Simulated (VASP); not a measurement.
Runs of VASP 6.6.1 on GaP. It takes space group F-43m (No. 216, cubic). Conventional cell: a = 5.451 Å, b = 5.451 Å, c = 5.451 Å, α = 90.00°, β = 90.00°, γ = 90.00°. Within 3.1 Å of Ga (site symmetry -43m) lie 4 P at 2.36 Å. P (site symmetry -43m) has 4 Ga at 2.36 Å within 3.1 Å. 

| level | k mesh | cutoff (eV) | gap on the mesh (eV) | pressure (GPa) |
| --- | --- | --- | --- | --- |
| PBE | 8 × 8 × 8 | 500 | 1.64 | 2.4 |
| PBE | 6 × 6 × 6 | 500 | 1.65 | 2.4 |
| r2SCAN | 4 × 4 × 4 | 550 | 1.88 | 0.4 |
| PBE | 4 × 4 × 4 | 500 | (b) | (a) |

Alike in all rows: task single point; potentials or basis VASP PAW PBE potentials, release 64 (Ga_d, P); no spin polarisation; cell as given; smearing gaussian 0.01 eV.

**Question.** Estimate the missing entries.

**Answer.** (a) 2.8; (b) 1.63.

Caveats: some runs use coarse meshes; the PAW data sets were made with another functional, which shifts forces and pressure a little (some runs).

A k mesh can miss the band edges, and the runs leave out spin-orbit coupling on Ga.

Wall times with 2 atoms in the input: PBE single point (3 runs), 11 to 37 s each; r2SCAN single point, 87 s. They ran on one MPI rank of Intel Xeon 8259CL. Launch command: `mpirun -np 1 vasp_std > vasp.out`. This isn't a like-for-like benchmark. The hosts were shared, so the times are rough.
